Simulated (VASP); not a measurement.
# CdPbS2 (P4/mmm) in VASP: notebook, part 2 of 2

VASP 6.6.1. The steps go on from the part before.

### Step 4. Single point, LDA

This run uses another cell than the first one, of 26.07 Å³/atom.

Contents of INCAR:

```
SYSTEM = CdPbS2
PREC = Accurate
ENCUT = 500
EDIFF = 1E-6
ISMEAR = -1
SIGMA = 0.1
LREAL = .False.
LASPH = .True.
NELM = 120
ALGO = Normal
ISIF = 2
LWAVE = .False.
LCHARG = .True.
LELF = .True.
LVHAR = .True.
NBANDS = 27
GGA_COMPAT = .False.
```

Contents of KPOINTS:

```
Automatic mesh
0
Gamma
  6 6 4
  0 0 0
```

Contents of POSCAR:

```
CdPbS2
1.0
    4.1914147878      0.0000000000      0.0000000000
    0.0000000000      4.1914147878      0.0000000000
    0.0000000000      0.0000000000      5.9358099020
Cd Pb S
1 1 2
Direct
    0.0000000000      0.0000000000      0.0000000000
    0.5000000000      0.5000000000      0.5000000000
    0.0000000000      0.0000000000      0.5000000000
    0.5000000000      0.5000000000      0.0000000000
```

Potentials or basis: VASP PAW LDA potentials, release 64 (Cd, Pb_d, S).

Command:

```sh
$ cat potpaw_LDA.64/Cd/POTCAR potpaw_LDA.64/Pb_d/POTCAR potpaw_LDA.64/S/POTCAR > POTCAR
$ mpirun -np 1 vasp_std > vasp.out
```

OUTCAR:

```text
SYSTEM = CdPbS2
   PREC = Accurate
   ENCUT = 500
   EDIFF = 1E-6
   ISMEAR = -1
   LREAL = .False.
   LASPH = .True.
   NELM = 120
   ISIF = 2

 ion  position               nearest neighbor table
   1  0.000  0.000  0.000-   4 2.96   4 2.96   4 2.96   4 2.96   3 2.97   3 2.97
   2  0.500  0.500  0.500-   3 2.96   3 2.96   3 2.96   3 2.96   4 2.97   4 2.97
   3  0.000  0.000  0.500-   2 2.96   2 2.96   2 2.96   2 2.96   1 2.97   1 2.97
   4  0.500  0.500  0.000-   1 2.96   1 2.96   1 2.96   1 2.96   2 2.97   2 2.97

  LATTYP: Found a simple tetragonal cell.
 ALAT       =     4.1914147878
 C/A-ratio  =     1.4161828887

  Lattice vectors:

 A1 = (   4.1914147878,   0.0000000000,   0.0000000000)
 A2 = (   0.0000000000,   4.1914147878,   0.0000000000)
 A3 = (   0.0000000000,   0.0000000000,   5.9358099020)

Analysis of symmetry for initial positions (statically):
=====================================================================
 Subroutine PRICEL returns:
 Original cell was already a primitive cell.

 Routine SETGRP: Setting up the symmetry group for a
 simple tetragonal supercell.

 Subroutine GETGRP returns: Found 16 space group operations
 (whereof 16 operations were pure point group operations)
 out of a pool of 16 trial point group operations.

The static configuration has the point symmetry D_4h.

Analysis of symmetry for dynamics (positions and initial velocities):
=====================================================================
 Subroutine PRICEL returns:
 Original cell was already a primitive cell.

 Routine SETGRP: Setting up the symmetry group for a
 simple tetragonal supercell.

 Subroutine GETGRP returns: Found 16 space group operations
[... 120 lines left out ...]
   EMIN   =  10.00;   EMAX   =-10.00  energy-range for DOS
   EFERMI =   0.00;   METHOD = LEGACY
   ISMEAR =    -1;   SIGMA  =   0.10  broadening in eV -4-tet -1-fermi 0-gaus
   EFERMI_NEDOS =   21; number of points for ismear=-14 and -15
   IALGO  =     38    algorithm
   IMIX   =      4    mixing-type and parameters
     AMIX     =   0.40;   BMIX     =  1.00
     AMIX_MAG =   1.60;   BMIX_MAG =  1.00
  volume/ion in A,a.u.               =      26.07       175.93
  Fermi-wavevector in a.u.,A,eV,Ry     =   1.169326  2.209706 18.603563  1.367323
  Thomas-Fermi vector in A             =   2.305800
   LORBIT       =      0    0 simple, 1 ext, 2 COOP (PROOUT), +10 PAW based schemes
   GGA     = CA    functional components
   LHFCALC =     F    Hartree Fock is set to
   AEXX    =    0.0000 exact exchange contribution
   IVDW    =     0    specifies the selected vdW correction
   LEPSILON=     F    determine dielectric tensor
   LRPA    =     F    only Hartree local field effects (RPA)
 non-spin polarized calculation
  energy-cutoff  :      500.00
  volume of cell :      104.28
 maximum number of plane-waves:      2700
 NGX is ok and might be reduce to    32

 number of electron      38.0000007 magnetization

 Free energy of the ion-electron system (eV)
  ---------------------------------------------------
  ext. energy  EPLUGINS =         0.00000000
  ---------------------------------------------------
  free energy    TOTEN  =       -16.50774274 eV

  energy without entropy =      -16.48772626  energy(sigma->0) =      -16.49773450

 E-fermi :   3.3794     XC(G=0):  -9.8325

 val. band max:        3.3162175760   @ k =   0.5000   0.3333   0.0000
 cond. band min:       3.6105464122   @ k =   0.1667   0.0000   0.0000
 fundamental gap:      0.2943288362
 Fermi energy:         3.3794310785

 k-point     1 :       0.0000    0.0000    0.0000
  band No.  band energies     occupation
      1     -13.1292      2.00000
      2     -13.0746      2.00000
      3     -13.0391      2.00000
      4     -13.0274      2.00000
      5     -13.0274      2.00000
      6      -9.4416      2.00000
[... 709 lines left out ...]
     26       8.1210      0.00000
     27      12.7516      0.00000

 [... further k-points ...]

------------------------ aborting loop because EDIFF is reached ----------------------------------------

  FORCE on cell =-STRESS in cart. coord.  units (eV):
  Direction    XX          YY          ZZ          XY          YZ          ZX
  --------------------------------------------------------------------------------------
  -------------------------------------------------------------------------------------
  Total       -5.3832783     -5.3832783     -5.2961963      0.0000000      0.0000000     -0.0000000
  in kB      -82.7096436    -82.7096436    -81.3717006      0.0000000      0.0000000     -0.0000000
  external PRESSURE =     -82.2636626 kB  Pullay stress =       0.0000000 kB

 VOLUME and BASIS-vectors are now :
 -----------------------------------------------------------------------------
  energy-cutoff  :      500.00
  volume of cell :      104.28
      direct lattice vectors                 reciprocal lattice vectors
     4.191414788  0.000000000  0.000000000     0.238582925  0.000000000  0.000000000
     0.000000000  4.191414788  0.000000000     0.000000000  0.238582925  0.000000000
     0.000000000  0.000000000  5.935809902     0.000000000  0.000000000  0.168469007

 POSITION                                       TOTAL-FORCE (eV/Angst)
 -----------------------------------------------------------------------------------
      0.00000      0.00000      0.00000         0.000000      0.000000      0.000000
      2.09571      2.09571      2.96790         0.000000      0.000000      0.000000
      0.00000      0.00000      2.96790         0.000000      0.000000      0.000000
      2.09571      2.09571      0.00000         0.000000      0.000000      0.000000
 -----------------------------------------------------------------------------------
    total drift:                                0.000000      0.000000     -0.000000

  FREE ENERGIE OF THE ION-ELECTRON SYSTEM (eV)
  ---------------------------------------------------
  free  energy   TOTEN  =       -16.5077427379 eV

  energy  without entropy=      -16.4877262573  energy(sigma->0) =      -16.49773450
```

It took 49 s on 1 thread of Intel Xeon 8481C, shared host; peak memory 0.23 GiB.

Results:

```
Free energy            : -16.5077 eV
Pressure               : -8.2 GPa
Band gap on the k mesh : zero (bands 19 and 20 overlap by 1.52 eV)
```

Caveat: the cell stands under tension; spin-orbit coupling is left out, which moves the levels of the heavy elements.

### Step 5. Summary

| cell | gap on the mesh (eV) | pressure (GPa) |
| --- | --- | --- |
| a = 4.022, b = 4.022, c = 5.696 Å, 4 atoms | none | -2.7 |
| a = 4.057, b = 4.057, c = 5.746 Å, 4 atoms | none | -4.1 |
| a = 4.191, b = 4.191, c = 5.936 Å, 4 atoms | none | -8.2 |

Alike in all rows: task single point; level LDA; potentials or basis VASP PAW LDA potentials, release 64 (Cd, Pb_d, S); no spin polarisation; k mesh 6 × 6 × 4; cutoff (eV) 500; smearing fermi-dirac 0.1 eV.

Caveats: spin-orbit coupling is left out, which moves the levels of the heavy elements; the cell stands under tension (at least some runs).

Absolute energies hang on the potentials; compare differences alone.

The gap in the log of VASP goes by the Fermi energy; the results here count the filled bands.